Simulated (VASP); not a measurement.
# MgS (Fm-3m) in VASP: G0W0 quasiparticle levels with PBE

Aim: the G0W0 quasiparticle levels of MgS with PBE.

Everything below comes from runs of VASP 6.6.1. Logs are shortened: lines on timing, memory, paths and dates and some standing lists are left out, and cuts for length are marked.

## Step 1: The cell of the first run

It takes space group Fm-3m (No. 225, cubic). The conventional cell has a = 5.203 Å, b = 5.203 Å, c = 5.203 Å, α = 90.00°, β = 90.00°, γ = 90.00°. Mg (site symmetry m-3m) has 6 S at 2.60 Å within 3.4 Å. Within 3.4 Å of S (site symmetry m-3m) lie 6 Mg at 2.60 Å.

## Step 2: G0W0 quasiparticle levels, PBE

Input file POSCAR:

```
MgS
1.0
    0.0000000000      2.6015179369      2.6015179369
    2.6015179369      0.0000000000      2.6015179369
    2.6015179369      2.6015179369      0.0000000000
Mg S
1 1
Direct
    0.0000000000      0.0000000000      0.0000000000
    0.5000000000      0.5000000000      0.5000000000
```

Input file INCAR.step1:

```
SYSTEM = MgS
PREC = Accurate
ENCUT = 500
EDIFF = 1E-8
ISMEAR = 0
SIGMA = 0.01
LREAL = .False.
LASPH = .True.
NELM = 80
ALGO = Normal
LWAVE = .True.
LCHARG = .False.
GGA = PE
```

Input file INCAR.step2:

```
SYSTEM = MgS
PREC = Accurate
ENCUT = 500
EDIFF = 1E-8
ISMEAR = 0
SIGMA = 0.01
LREAL = .False.
LASPH = .True.
NELM = 1
ALGO = Exact
LWAVE = .True.
LCHARG = .False.
GGA = PE
NBANDS = 34
LOPTICS = .True.
ISTART = 1
```

Input file INCAR.step3:

```
SYSTEM = MgS
PREC = Accurate
ENCUT = 500
EDIFF = 1E-8
ISMEAR = 0
SIGMA = 0.01
LREAL = .False.
LASPH = .True.
ALGO = EVGW0
LWAVE = .False.
LCHARG = .False.
GGA = PE
NELMGW = 1
NBANDS = 34
ENCUTGW = 60.0
NOMEGA = 48
PRECFOCK = Fast
ISTART = 1
NBANDSGW = 12
```

Input file KPOINTS:

```
Automatic mesh
0
Gamma
  4 4 4
  0 0 0
```

Potentials or basis: VASP PAW PBE potentials, release 64 (Mg_GW, S_GW).

Command:

```sh
$ cat potpaw_PBE.64/Mg_GW/POTCAR potpaw_PBE.64/S_GW/POTCAR > POTCAR
$ cp INCAR.step1 INCAR
$ mpirun -np 1 vasp_std > vasp.out
$ cp INCAR.step2 INCAR
$ mpirun -np 1 vasp_std > vasp.out
$ cp INCAR.step3 INCAR
$ mpirun -np 1 vasp_std > vasp.out
```

OUTCAR:

```text
SYSTEM = MgS
   PREC = Accurate
   ENCUT = 500
   EDIFF = 1E-8
   ISMEAR = 0
   LREAL = .False.
   LASPH = .True.
   GGA = PE
   NELMGW = 1
   ENCUTGW = 60.0
   PRECFOCK = Fast
   ISTART = 1

 ion  position               nearest neighbor table
   1  0.000  0.000  0.000-
   2  0.500  0.500  0.500-

  LATTYP: Found a face centered cubic cell.
 ALAT       =     5.2030358738

  Lattice vectors:

 A1 = (   0.0000000000,   2.6015179369,   2.6015179369)
 A2 = (   2.6015179369,   0.0000000000,   2.6015179369)
 A3 = (   2.6015179369,   2.6015179369,   0.0000000000)

Analysis of symmetry for initial positions (statically):
=====================================================================
 Subroutine PRICEL returns:
 Original cell was already a primitive cell.

 Routine SETGRP: Setting up the symmetry group for a
 face centered cubic supercell.

 Subroutine GETGRP returns: Found 48 space group operations
 (whereof 48 operations were pure point group operations)
 out of a pool of 48 trial point group operations.

The static configuration has the point symmetry O_h .

Analysis of symmetry for dynamics (positions and initial velocities):
=====================================================================
 Subroutine PRICEL returns:
 Original cell was already a primitive cell.

 Routine SETGRP: Setting up the symmetry group for a
 face centered cubic supercell.

 Subroutine GETGRP returns: Found 48 space group operations
 (whereof 48 operations were pure point group operations)
 out of a pool of 48 trial point group operations.

The dynamic configuration has the point symmetry O_h .

 Subroutine INISYM returns: Found 48 space group operations
 (whereof 48 operations are pure point group operations),
 and found     1 'primitive' translations

----------------------------------------------------------------------------------------

                                     Primitive cell

  volume of cell :      35.2136

  direct lattice vectors                    reciprocal lattice vectors
     0.000000000  2.601517937  2.601517937    -0.192195484  0.192195484  0.192195484
     2.601517937  0.000000000  2.601517937     0.192195484 -0.192195484  0.192195484
     2.601517937  2.601517937  0.000000000     0.192195484  0.192195484 -0.192195484

  length of vectors
     3.679101949  3.679101949  3.679101949     0.332892344  0.332892344  0.332892344

  position of ions in fractional coordinates (direct lattice)
     0.000000000  0.000000000  0.000000000
     0.500000000  0.500000000  0.500000000

  ion indices of the primitive-cell ions
   primitive index   ion index
                 1           1
                 2           2

----------------------------------------------------------------------------------------

 KPOINTS: Automatic mesh

Automatic generation of k-mesh.
 Grid dimensions read from file:
 generate k-points for:    4    4    4

 Generating k-lattice:

  Cartesian coordinates                     Fractional coordinates (reciprocal lattice)
    -0.048048871  0.048048871  0.048048871     0.250000000  0.000000000  0.000000000
     0.048048871 -0.048048871  0.048048871     0.000000000  0.250000000  0.000000000
     0.048048871  0.048048871 -0.048048871     0.000000000  0.000000000  0.250000000

  Length of vectors
     0.083223086  0.083223086  0.083223086

  Shift w.r.t. Gamma in fractional coordinates (k-lattice)
     0.000000000  0.000000000  0.000000000

 Subroutine IBZKPT returns following result:
 ===========================================

 Found      8 irreducible k-points:

 Following reciprocal coordinates:
            Coordinates               Weight
  0.000000  0.000000  0.000000      1.000000
  0.250000  0.000000  0.000000      8.000000
  0.500000  0.000000  0.000000      4.000000
  0.250000  0.250000  0.000000      6.000000
  0.500000  0.250000  0.000000     24.000000
 -0.250000  0.250000  0.000000     12.000000
  0.500000  0.500000  0.000000      3.000000
 -0.250000  0.500000  0.250000      6.000000
   k-points           NKPTS =      8   k-points in BZ     NKDIM =     64   number of bands    NBANDS=     34
   number of dos      NEDOS =    301   number of ions     NIONS =      2
   total plane-waves  NPLWV =  21952
   dimension x,y,z NGX =    28 NGY =   28 NGZ =   28
   dimension x,y,z NGXF=    56 NGYF=   56 NGZF=   56
   ions per type =               1   1
   NGX,Y,Z   is equivalent  to a cutoff of  12.65, 12.65, 12.65 a.u.
   NGXF,Y,Z  is equivalent  to a cutoff of  25.30, 25.30, 25.30 a.u.
 SYSTEM =  MgS
   PREC   = accura    normal or accurate (medium, high low for compatibility)
   ISTART =      1    job   : 0-new  1-cont  2-samecut
   ICHARG =      0    charge: 1-file 2-atom 10-const
   ISPIN  =      1    spin polarized calculation?
   LNONCOLLINEAR =      F non collinear calculations
   LSORBIT =      F    spin-orbit coupling
   LASPH  =      T    aspherical Exc in radial PAW
   ENCUT  =  500.0 eV  36.75 Ry    6.06 a.u.   6.71  6.71  6.71*2*pi/ulx,y,z
   NELM   =     60;   NELMIN=  2; NELMDL=  0     # of ELM steps
   EDIFF  = 0.1E-07   stopping-criterion for ELM
   LREAL  =      F    real-space projection
   EDIFFG = 0.1E-06   stopping-criterion for IOM
   NSW    =      0    number of steps for IOM
   IBRION =     -1    ionic relax: 0-MD 1-quasi-New 2-CG
   NFREE  =      0    steps in history (QN), initial steepest desc. (CG)
   ISIF   =      0    stress and relaxation
   ISYM   =      3    0-nonsym 1-usesym 2-fastsym
   POTIM  = 0.5000    time-step for ionic-motion
   TEBEG  =    0.0;   TEEND  =   0.0 temperature during run
   PSTRESS=    0.0 pullay stress
   NELECT =       8.0000    total number of electrons
   NUPDOWN=      -1.0000    fix difference up-down
   EMIN   =  10.00;   EMAX   =-10.00  energy-range for DOS
   EFERMI =   0.00;   METHOD = LEGACY
   ISMEAR =     0;   SIGMA  =   0.01  broadening in eV -4-tet -1-fermi 0-gaus
   EFERMI_NEDOS =   21; number of points for ismear=-14 and -15
   IALGO  =     38    algorithm
   IMIX   =      4    mixing-type and parameters
     AMIX     =   0.40;   BMIX     =  1.00
     AMIX_MAG =   1.60;   BMIX_MAG =  1.00
  volume/ion in A,a.u.               =      17.61       118.82
  Fermi-wavevector in a.u.,A,eV,Ry     =   0.998929  1.887702 13.576701  0.997859
  Thomas-Fermi vector in A             =   2.131185
   LORBIT       =      0    0 simple, 1 ext, 2 COOP (PROOUT), +10 PAW based schemes
   GGA     = PE    functional components
   LHFCALC =     T    Hartree Fock is set to
   PRECFOCK=fast      Normal, Fast or Accurate (Low or Medium for compatibility)
   ENCUT4O =  -1.0   cutoff for four orbital integrals eV
   NKREDX  =     1    reduce k-point grid by
   NKREDY  =     1    reduce k-point grid by
   NKREDZ  =     1    reduce k-point grid by
   AEXX    =    1.0000 exact exchange contribution
   HFSCREEN=    0.0000 screening length (either q_TF or 0.3 A-1)
   HFSCREENC=   0.0000 screening length for correlation (either q_TF or 0.3 A-1)
   ENCUTFOCK=  -1.0 apply spherical cutoff to Coloumb kernel
   IVDW    =     0    specifies the selected vdW correction
   LEPSILON=     F    determine dielectric tensor
   LRPA    =     F    only Hartree local field effects (RPA)
   LRPAFORCE           =     F    calculate RPA forces
   ENCUTGW             =  60.0    cutoff for response function in eV
   ENCUTGWSOFT         =  48.0    soft cutoff for Coulomb kernel in GW response function in eV
   ENCUTLF             =  -1.0    cutoff for local field effects
   NELMGW              =     1    number of iterations in solving QP/BSE equation
   NELMHF              =     1    number of iterations in the inner HF iteration
   NKREDLFX            =     1    NKREDLFY  =   1   NKREDLFZ  =   1
 non-spin polarized calculation
 Gauss-broadening in eV      SIGMA  =   0.01
  energy-cutoff  :      500.00
  volume of cell :       35.21
 maximum number of plane-waves:       896
 NGX is ok and might be reduce to    28
  NGX = 16; NGY = 16; NGZ = 16
   NGX = 13   NGY = 13   NGZ = 13
 maximum number of plane-waves:        43
 NGX is ok and might be reduce to    10

 QP shifts <psi_nk| G(iteration)W_0 |psi_nk>: iteration 1
 for sc-GW calculations column KS-energies equals QP-energies in previous step
 and V_xc(KS)=  KS-energies - (<T + V_ion + V_H > + <T+V_H+V_ion>^1  + <V_x>^1)

 k-point   1 :       0.0000    0.0000    0.0000
  band No.  KS-energies  QP-energies   sigma(KS)   V_xc(KS)     V^pw_x(r,r')   Z            occupation Imag(sigma)

      1      -8.9031      -9.3599     -13.2343     -12.5924     -20.8482       0.7116       2.0000       1.5503
      2       3.7694       3.3537     -13.8354     -13.2991     -16.2918       0.7750       2.0000       0.0820
      3       3.7694       3.3537     -13.8354     -13.2991     -16.2918       0.7750       2.0000       0.0820
      4       3.7694       3.3537     -13.8354     -13.2991     -16.2918       0.7750       2.0000       0.0820
      5       7.4664       8.3074      -8.9502     -10.0068      -5.3349       0.7959       0.0000      -0.0828
      6      11.6705      12.5801      -8.2011      -9.3531      -4.2292       0.7895       0.0000      -0.1085
      7      11.6705      12.5801      -8.2011      -9.3531      -4.2292       0.7895       0.0000      -0.1085
      8      11.6705      12.5801      -8.2011      -9.3531      -4.2292       0.7895       0.0000      -0.1085
      9      14.0200      15.2530      -8.8698     -10.4704      -4.5845       0.7703       0.0000      -0.1686
     10      14.0200      15.2530      -8.8698     -10.4704      -4.5845       0.7703       0.0000      -0.1686
     11      16.3030      16.4952      -7.0011      -7.2547      -1.8104       0.7579       0.0000      -0.3525
     12      16.9252      17.6746      -7.4457      -8.4478      -2.0448       0.7478       0.0000      -0.4448

 k-point   2 :       0.2500    0.0000    0.0000
  band No.  KS-energies  QP-energies   sigma(KS)   V_xc(KS)     V^pw_x(r,r')   Z            occupation Imag(sigma)

      1      -8.3419      -8.6996     -13.3977     -12.8958     -20.9524       0.7128       2.0000       1.4267
      2       0.9539       0.2799     -12.4984     -11.6042     -15.4041       0.7538       2.0000       0.1201
      3       3.4471       2.9898     -13.6835     -13.0921     -16.1825       0.7731       2.0000       0.0839
      4       3.4471       2.9898     -13.6835     -13.0921     -16.1825       0.7731       2.0000       0.0839
      5       8.7104       9.4904      -8.5670      -9.5485      -4.8547       0.7947       0.0000      -0.0887
      6      11.5334      12.5128      -8.2392      -9.4896      -4.2198       0.7832       0.0000      -0.1187
      7      11.5334      12.5128      -8.2392      -9.4896      -4.2198       0.7832       0.0000      -0.1187
      8      12.0453      13.0621      -9.3662     -10.6878      -5.1847       0.7694       0.0000      -0.1378
      9      13.9815      15.0060      -8.4849      -9.8148      -4.0477       0.7704       0.0000      -0.1860
     10      13.9815      15.0060      -8.4849      -9.8148      -4.0477       0.7704       0.0000      -0.1860
     11      15.6260      16.2083      -7.2184      -7.9948      -1.9719       0.7499       0.0000      -0.3699
     12      20.8046      21.8594      -8.0791      -9.4380      -2.4691       0.7762       0.0000      -0.8347
[... 68 lines left out ...]
      1      -7.2195      -7.4077     -14.0158     -13.7472     -21.3925       0.7004       2.0000       1.1368
      2      -0.4355      -1.2937     -12.0784     -10.9096     -15.4506       0.7343       2.0000       0.1658
      3       2.0818       1.4404     -13.0636     -12.2239     -15.8266       0.7638       2.0000       0.1002
      4       2.0818       1.4404     -13.0636     -12.2239     -15.8266       0.7638       2.0000       0.1002
      5       6.5155       7.3403      -7.8702      -8.8971      -4.5846       0.8032       0.0000      -0.0741
      6       8.1377       8.7512      -7.7857      -8.5485      -4.2574       0.8042       0.0000      -0.0804
      7      15.7576      16.7544      -9.8836     -11.2493      -4.7010       0.7298       0.0000      -0.3139
      8      16.4221      17.8194      -9.3573     -11.2171      -4.5959       0.7513       0.0000      -0.2973
      9      17.0973      18.0067      -8.7394      -9.9580      -3.2698       0.7462       0.0000      -0.4902
     10      17.0973      18.0067      -8.7394      -9.9580      -3.2698       0.7462       0.0000      -0.4902
     11      19.3184      20.7905      -9.8634     -11.8050      -4.6067       0.7581       0.0000      -0.5008
     12      19.3184      20.7905      -9.8634     -11.8050      -4.6067       0.7581       0.0000      -0.5008

 k-point   8 :      -0.2500    0.5000    0.2500
  band No.  KS-energies  QP-energies   sigma(KS)   V_xc(KS)     V^pw_x(r,r')   Z            occupation Imag(sigma)

      1      -7.1745      -7.3502     -14.0496     -13.7976     -21.4358       0.6974       2.0000       1.1265
      2       0.5322      -0.2550     -12.2944     -11.2429     -15.3373       0.7486       2.0000       0.1325
      3       0.5322      -0.2550     -12.2944     -11.2429     -15.3373       0.7486       2.0000       0.1325
      4       1.4018       0.7655     -12.3040     -11.4684     -14.9863       0.7614       2.0000       0.1079
      5       8.9898      10.0128      -9.0801     -10.3801      -5.6087       0.7869       0.0000      -0.0904
      6      11.6928      12.5908      -8.8938     -10.0469      -4.8531       0.7787       0.0000      -0.1230
      7      11.6928      12.5908      -8.8938     -10.0469      -4.8531       0.7787       0.0000      -0.1230
      8      11.7890      12.7310      -8.1544      -9.3748      -3.8719       0.7719       0.0000      -0.1415
      9      18.0550      18.9561      -8.6352      -9.8361      -3.0984       0.7504       0.0000      -0.5588
     10      18.0550      18.9561      -8.6352      -9.8361      -3.0984       0.7504       0.0000      -0.5588
     11      19.3448      20.5328      -9.0795     -10.6351      -3.7099       0.7637       0.0000      -0.6000
     12      19.4521      20.9726     -10.0404     -12.0562      -4.7658       0.7542       0.0000      -0.5118
```

Wall time 39 s (1 thread of Intel Xeon Platinum 8259CL at 2.50GHz (Skylake/Cascade Lake), shared host); peak memory 0.3 GiB.

Results:

* Quasiparticle gap: 3.99 eV
* Least direct quasiparticle gap: 4.95 eV
* Band gap of the starting levels on the mesh: 2.75 eV
* Least direct gap of the starting levels on the mesh: 3.70 eV

Caveat: the k points lie up to 0.52 Å⁻¹ apart; bands, screening cutoff and mesh are small and nothing is extrapolated, so the quasiparticle values aren't converged.
